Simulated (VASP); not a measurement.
# NaTmI4 (P4/mmm) in VASP: a series of runs

Runs on NaTmI4. Level: PBE. Tasks: single point, relaxation of cell and atoms.

Program: VASP 6.6.1. These are calculated values, not measurements. Logs are shortened: lines on timing, memory, paths and dates and some standing lists are left out, and cuts for length are marked.

## 1. The cell of the first run

It takes space group P4/mmm (No. 123, tetragonal). Conventional cell: a = 3.782 Å, b = 3.782 Å, c = 14.254 Å, α = 90.00°, β = 90.00°, γ = 90.00°. Na (site symmetry 4/mmm) has 8 I at 3.30 Å and 4 Na at 3.78 Å within 4.3 Å. Tm (site symmetry 4/mmm) has 8 I at 3.30 Å and 4 Tm at 3.78 Å within 4.3 Å. I (site symmetry 4mm) has 6 I at 3.26 to 3.86 Å and 4 Na at 3.30 Å within 4.3 Å. I (site symmetry 4mm) has 6 I at 3.26 to 3.87 Å and 4 Tm at 3.30 Å within 4.3 Å.

The cell was built from a structure type or drawn by symmetry, and may not be a known phase.

## 2. Single point, PBE

INCAR reads:

```
SYSTEM = NaTmI4
PREC = Accurate
ENCUT = 500
EDIFF = 1E-6
ISMEAR = 0
SIGMA = 0.1
LREAL = .False.
LASPH = .True.
NELM = 200
ALGO = Normal
ISIF = 2
LWAVE = .False.
LCHARG = .True.
GGA = PE
LELF = .True.
LVHAR = .True.
NBANDS = 31
GGA_COMPAT = .False.
LMAXMIX = 6
```

KPOINTS reads:

```
Automatic mesh
0
Gamma
  4 4 2
  0 0 0
```

POSCAR reads:

```
NaTmI4
1.0
    3.7824702500      0.0000000000      0.0000000000
    0.0000000000      3.7824702500      0.0000000000
    0.0000000000      0.0000000000     14.2535256600
Na Tm I
1 1 4
Direct
    0.0000000000      0.0000000000      0.5000000000
    0.0000000000      0.0000000000      0.0000000000
    0.5000000000      0.5000000000      0.3645260000
    0.5000000000      0.5000000000      0.8643389900
    0.5000000000      0.5000000000      0.1356610100
    0.5000000000      0.5000000000      0.6354740000
```

Potentials or basis: VASP PAW PBE potentials, release 64 (Na_pv, Tm_3, I), 4f in core.

On the command line:

```console
$ cat potpaw_PBE.64/Na_pv/POTCAR potpaw_PBE.64/Tm_3/POTCAR potpaw_PBE.64/I/POTCAR > POTCAR
$ mpirun -np 1 vasp_std > vasp.out
```

OUTCAR:

```text
SYSTEM = NaTmI4
   PREC = Accurate
   ENCUT = 500
   EDIFF = 1E-6
   ISMEAR = 0
   LREAL = .False.
   LASPH = .True.
   NELM = 200
   ISIF = 2
   GGA = PE

 ion  position               nearest neighbor table
   1  0.000  0.000  0.500-
   2  0.000  0.000  0.000-   4 3.30   5 3.30   4 3.30   5 3.30   4 3.30   5 3.30   4 3.30   5 3.30

   3  0.500  0.500  0.365-   5 3.26
   4  0.500  0.500  0.864-   6 3.26   2 3.30   2 3.30   2 3.30   2 3.30
   5  0.500  0.500  0.136-   3 3.26   2 3.30   2 3.30   2 3.30   2 3.30
   6  0.500  0.500  0.635-   4 3.26

  LATTYP: Found a simple tetragonal cell.
 ALAT       =     3.7824702500
 C/A-ratio  =     3.7683113727

  Lattice vectors:

 A1 = (   3.7824702500,   0.0000000000,   0.0000000000)
 A2 = (   0.0000000000,   3.7824702500,   0.0000000000)
 A3 = (   0.0000000000,   0.0000000000,  14.2535256600)

Analysis of symmetry for initial positions (statically):
=====================================================================
 Subroutine PRICEL returns:
 Original cell was already a primitive cell.

 Routine SETGRP: Setting up the symmetry group for a
 simple tetragonal supercell.

 Subroutine GETGRP returns: Found 16 space group operations
 (whereof 16 operations were pure point group operations)
 out of a pool of 16 trial point group operations.

The static configuration has the point symmetry D_4h.

Analysis of symmetry for dynamics (positions and initial velocities):
=====================================================================
 Subroutine PRICEL returns:
 Original cell was already a primitive cell.

 Routine SETGRP: Setting up the symmetry group for a
 simple tetragonal supercell.

 Subroutine GETGRP returns: Found 16 space group operations
 (whereof 16 operations were pure point group operations)
 out of a pool of 16 trial point group operations.

The dynamic configuration has the point symmetry D_4h.

 Subroutine INISYM returns: Found 16 space group operations
 (whereof 16 operations are pure point group operations),
 and found     1 'primitive' translations

----------------------------------------------------------------------------------------

                                     Primitive cell

  volume of cell :     203.9263

  direct lattice vectors                    reciprocal lattice vectors
     3.782470250  0.000000000  0.000000000     0.264377492  0.000000000  0.000000000
     0.000000000  3.782470250  0.000000000     0.000000000  0.264377492  0.000000000
     0.000000000  0.000000000 14.253525660     0.000000000  0.000000000  0.070158080

  length of vectors
     3.782470250  3.782470250 14.253525660     0.264377492  0.264377492  0.070158080

  position of ions in fractional coordinates (direct lattice)
     0.000000000  0.000000000  0.500000000
     0.000000000  0.000000000  0.000000000
     0.500000000  0.500000000  0.364526000
     0.500000000  0.500000000  0.864338990
     0.500000000  0.500000000  0.135661010
     0.500000000  0.500000000  0.635474000

  ion indices of the primitive-cell ions
   primitive index   ion index
                 1           1
                 2           2
                 3           3
                 4           4
                 5           5
                 6           6

----------------------------------------------------------------------------------------

 KPOINTS: Automatic mesh

Automatic generation of k-mesh.
 Grid dimensions read from file:
 generate k-points for:    4    4    2

 Generating k-lattice:

  Cartesian coordinates                     Fractional coordinates (reciprocal lattice)
     0.066094373  0.000000000  0.000000000     0.250000000  0.000000000  0.000000000
     0.000000000  0.066094373  0.000000000     0.000000000  0.250000000  0.000000000
     0.000000000  0.000000000  0.035079040     0.000000000  0.000000000  0.500000000

  Length of vectors
     0.066094373  0.066094373  0.035079040

  Shift w.r.t. Gamma in fractional coordinates (k-lattice)
     0.000000000  0.000000000  0.000000000

 Subroutine IBZKPT returns following result:
 ===========================================

 Found     12 irreducible k-points:

 Following reciprocal coordinates:
            Coordinates               Weight
  0.000000  0.000000  0.000000      1.000000
  0.250000  0.000000  0.000000      4.000000
  0.500000  0.000000  0.000000      2.000000
  0.250000  0.250000  0.000000      4.000000
  0.500000  0.250000  0.000000      4.000000
  0.500000  0.500000  0.000000      1.000000
  0.000000  0.000000  0.500000      1.000000
  0.250000  0.000000  0.500000      4.000000
  0.500000  0.000000  0.500000      2.000000
  0.250000  0.250000  0.500000      4.000000
  0.500000  0.250000  0.500000      4.000000
  0.500000  0.500000  0.500000      1.000000
   k-points           NKPTS =     12   k-points in BZ     NKDIM =     12   number of bands    NBANDS=     31
   number of dos      NEDOS =    301   number of ions     NIONS =      6
   total plane-waves  NPLWV =  84672
   dimension x,y,z NGX =    28 NGY =   28 NGZ =  108
   dimension x,y,z NGXF=    56 NGYF=   56 NGZF=  216
   ions per type =               1   1   4
   NGX,Y,Z   is equivalent  to a cutoff of  12.31, 12.31, 12.60 a.u.
   NGXF,Y,Z  is equivalent  to a cutoff of  24.61, 24.61, 25.19 a.u.
 SYSTEM =  NaTmI4
   PREC   = accura    normal or accurate (medium, high low for compatibility)
   ISTART =      0    job   : 0-new  1-cont  2-samecut
   ICHARG =      2    charge: 1-file 2-atom 10-const
   ISPIN  =      1    spin polarized calculation?
   LNONCOLLINEAR =      F non collinear calculations
   LSORBIT =      F    spin-orbit coupling
   LASPH  =      T    aspherical Exc in radial PAW
   ENCUT  =  500.0 eV  36.75 Ry    6.06 a.u.   6.90  6.90 25.99*2*pi/ulx,y,z
   NELM   =    200;   NELMIN=  2; NELMDL= -5     # of ELM steps
   EDIFF  = 0.1E-05   stopping-criterion for ELM
   LREAL  =      F    real-space projection
   EDIFFG = 0.1E-04   stopping-criterion for IOM
   NSW    =      0    number of steps for IOM
   IBRION =     -1    ionic relax: 0-MD 1-quasi-New 2-CG
   NFREE  =      0    steps in history (QN), initial steepest desc. (CG)
   ISIF   =      2    stress and relaxation
   ISYM   =      2    0-nonsym 1-usesym 2-fastsym
   POTIM  = 0.5000    time-step for ionic-motion
   TEBEG  =    0.0;   TEEND  =   0.0 temperature during run
   PSTRESS=    0.0 pullay stress
   NELECT =      44.0000    total number of electrons
   NUPDOWN=      -1.0000    fix difference up-down
   EMIN   =  10.00;   EMAX   =-10.00  energy-range for DOS
   EFERMI =   0.00;   METHOD = LEGACY
   ISMEAR =     0;   SIGMA  =   0.10  broadening in eV -4-tet -1-fermi 0-gaus
   EFERMI_NEDOS =   21; number of points for ismear=-14 and -15
   IALGO  =     38    algorithm
   IMIX   =      4    mixing-type and parameters
     AMIX     =   0.40;   BMIX     =  1.00
     AMIX_MAG =   1.60;   BMIX_MAG =  1.00
  volume/ion in A,a.u.               =      33.99       229.36
  Fermi-wavevector in a.u.,A,eV,Ry     =   0.981902  1.855525 13.117794  0.964131
  Thomas-Fermi vector in A             =   2.112943
   LORBIT       =      0    0 simple, 1 ext, 2 COOP (PROOUT), +10 PAW based schemes
   GGA     = PE    functional components
   LHFCALC =     F    Hartree Fock is set to
   AEXX    =    0.0000 exact exchange contribution
   IVDW    =     0    specifies the selected vdW correction
   LEPSILON=     F    determine dielectric tensor
   LRPA    =     F    only Hartree local field effects (RPA)
 non-spin polarized calculation
 Gauss-broadening in eV      SIGMA  =   0.10
  energy-cutoff  :      500.00
  volume of cell :      203.93
 maximum number of plane-waves:      5208
 NGX is ok and might be reduce to    28
   NGX = 13   NGY = 13   NGZ = 51

 number of electron      43.9999989 magnetization

 Free energy of the ion-electron system (eV)
  ---------------------------------------------------
  ext. energy  EPLUGINS =         0.00000000
  ---------------------------------------------------
  free energy    TOTEN  =       -16.33169011 eV

  energy without entropy =      -16.28765540  energy(sigma->0) =      -16.30967275

 E-fermi :   4.0164     XC(G=0):  -8.5709

 val. band max:        4.0076797088   @ k =   0.5000   0.0000   0.5000
 cond. band min:       4.0265660170   @ k =   0.5000   0.5000   0.0000
 fundamental gap:      0.0188863082
 Fermi energy:         4.0164159260

 k-point     1 :       0.0000    0.0000    0.0000
  band No.  band energies     occupation
      1     -22.8820      2.00000
      2     -22.6524      2.00000
      3     -22.6524      2.00000
      4     -19.4332      2.00000
      5     -19.4331      2.00000
      6     -19.4331      2.00000
[... 23 lines left out ...]
     30       8.3394      0.00000
     31       8.7484      0.00000

 k-point     2 :       0.2500    0.0000    0.0000
  band No.  band energies     occupation
      1     -22.8726      2.00000
      2     -22.7217      2.00000
      3     -22.6463      2.00000
      4     -19.4424      2.00000
      5     -19.4323      2.00000
      6     -19.4318      2.00000
[... 23 lines left out ...]
     30       9.0653      0.00000
     31       9.5271      0.00000

 k-point     3 :       0.5000    0.0000    0.0000
  band No.  band energies     occupation
      1     -22.8632      2.00000
      2     -22.7898      2.00000
      3     -22.6401      2.00000
      4     -19.4517      2.00000
      5     -19.4314      2.00000
      6     -19.4304      2.00000
[... 23 lines left out ...]
     30       8.4980      0.00000
     31       8.7875      0.00000

 k-point     4 :       0.2500    0.2500    0.0000
  band No.  band energies     occupation
      1     -22.8642      2.00000
      2     -22.7159      2.00000
      3     -22.7105      2.00000
      4     -19.4416      2.00000
      5     -19.4407      2.00000
      6     -19.4306      2.00000
[... 23 lines left out ...]
     30       9.6291      0.00000
     31       9.7471      0.00000

 k-point     5 :       0.5000    0.2500    0.0000
  band No.  band energies     occupation
      1     -22.8558      2.00000
      2     -22.7790      2.00000
      3     -22.7046      2.00000
      4     -19.4500      2.00000
      5     -19.4399      2.00000
      6     -19.4293      2.00000
[... 23 lines left out ...]
     30       8.7213      0.00000
     31       8.9279      0.00000

 k-point     6 :       0.5000    0.5000    0.0000
  band No.  band energies     occupation
      1     -22.8485      2.00000
      2     -22.7681      2.00000
      3     -22.7681      2.00000
      4     -19.4484      2.00000
      5     -19.4484      2.00000
      6     -19.4283      2.00000
[... 23 lines left out ...]
     30       7.5940      0.00000
     31       8.4497      0.00000

 k-point     7 :       0.0000    0.0000    0.5000
  band No.  band energies     occupation
      1     -22.8820      2.00000
      2     -22.6524      2.00000
      3     -22.6524      2.00000
      4     -19.4332      2.00000
      5     -19.4331      2.00000
      6     -19.4331      2.00000
[... 23 lines left out ...]
     30       8.4828      0.00000
     31       8.7393      0.00000

 k-point     8 :       0.2500    0.0000    0.5000
  band No.  band energies     occupation
      1     -22.8726      2.00000
      2     -22.7217      2.00000
      3     -22.6463      2.00000
      4     -19.4424      2.00000
      5     -19.4323      2.00000
      6     -19.4318      2.00000
[... 23 lines left out ...]
     30       9.4452      0.00000
     31       9.5260      0.00000

 k-point     9 :       0.5000    0.0000    0.5000
  band No.  band energies     occupation
      1     -22.8632      2.00000
      2     -22.7898      2.00000
      3     -22.6401      2.00000
      4     -19.4517      2.00000
      5     -19.4314      2.00000
      6     -19.4304      2.00000
[... 23 lines left out ...]
     30       8.3431      0.00000
     31      10.1671      0.00000

 k-point    10 :       0.2500    0.2500    0.5000
  band No.  band energies     occupation
      1     -22.8642      2.00000
      2     -22.7159      2.00000
      3     -22.7105      2.00000
      4     -19.4416      2.00000
      5     -19.4408      2.00000
      6     -19.4306      2.00000
[... 23 lines left out ...]
     30       9.6126      0.00000
     31      10.1965      0.00000

 k-point    11 :       0.5000    0.2500    0.5000
  band No.  band energies     occupation
      1     -22.8558      2.00000
      2     -22.7790      2.00000
      3     -22.7046      2.00000
      4     -19.4500      2.00000
      5     -19.4399      2.00000
      6     -19.4293      2.00000
[... 23 lines left out ...]
     30       8.9580      0.00000
     31       9.1157      0.00000

 k-point    12 :       0.5000    0.5000    0.5000
  band No.  band energies     occupation
      1     -22.8485      2.00000
      2     -22.7682      2.00000
      3     -22.7682      2.00000
      4     -19.4484      2.00000
      5     -19.4484      2.00000
      6     -19.4283      2.00000
[... 23 lines left out ...]
     30       7.7528      0.00000
     31       8.4007      0.00000

------------------------ aborting loop because EDIFF is reached ----------------------------------------

  FORCE on cell =-STRESS in cart. coord.  units (eV):
  Direction    XX          YY          ZZ          XY          YZ          ZX
  --------------------------------------------------------------------------------------
  -------------------------------------------------------------------------------------
  Total        0.2648464      0.2648464      6.1820553      0.0000000      0.0000000     -0.0000000
  in kB        2.0808046      2.0808046     48.5702261      0.0000000      0.0000000     -0.0000000
  external PRESSURE =      17.5772784 kB  Pullay stress =       0.0000000 kB

 VOLUME and BASIS-vectors are now :
 -----------------------------------------------------------------------------
  energy-cutoff  :      500.00
  volume of cell :      203.93
      direct lattice vectors                 reciprocal lattice vectors
     3.782470250  0.000000000  0.000000000     0.264377492  0.000000000  0.000000000
     0.000000000  3.782470250  0.000000000     0.000000000  0.264377492  0.000000000
     0.000000000  0.000000000 14.253525660     0.000000000  0.000000000  0.070158080

 POSITION                                       TOTAL-FORCE (eV/Angst)
 -----------------------------------------------------------------------------------
      0.00000      0.00000      7.12676         0.000000     -0.000000      0.000000
      0.00000      0.00000      0.00000         0.000000     -0.000000      0.000000
      1.89124      1.89124      5.19578         0.000000      0.000000      0.849510
      1.89124      1.89124     12.31988         0.000000      0.000000      1.408921
      1.89124      1.89124      1.93365        -0.000000     -0.000000     -1.408921
      1.89124      1.89124      9.05774        -0.000000      0.000000     -0.849510
 -----------------------------------------------------------------------------------
    total drift:                               -0.000000      0.000000      0.000000

  FREE ENERGIE OF THE ION-ELECTRON SYSTEM (eV)
  ---------------------------------------------------
  free  energy   TOTEN  =       -16.3316901066 eV

  energy  without entropy=      -16.2876554010  energy(sigma->0) =      -16.30967275
```

It took 62 s on 1 thread of Intel Xeon 6975P-C (Granite Rapids), shared host; peak memory 0.31 GiB.

What came out:

| Quantity | Value |
| --- | --- |
| Free energy | -16.3317 eV |
| Pressure | 1.8 GPa |
| Largest force | 1.409 eV/Å |
| Band gap on the k mesh | zero (bands 22 and 23 overlap by 0.24 eV) |

Forces in eV/Å, atoms in the order of the input:
```
Na   0.000  0.000  0.000
Tm   0.000  0.000  0.000
I    0.000  0.000  0.850
I    0.000  0.000  1.409
I    0.000  0.000 -1.409
I    0.000  0.000 -0.850
```

Caveat: the k points lie up to 0.42 Å⁻¹ apart; spin-orbit coupling is left out, which moves the levels of the heavy elements; the 4f electrons are frozen in the core, so they carry no moment and show no levels; the run has no spin polarisation; forces of over 1 eV/Å act on the atoms, so gaps and moduli don't describe the material at rest. Spin polarisation is off, so any magnetic state and its effect on volume and gap are missing.

(Continued in part 2 of 3.)
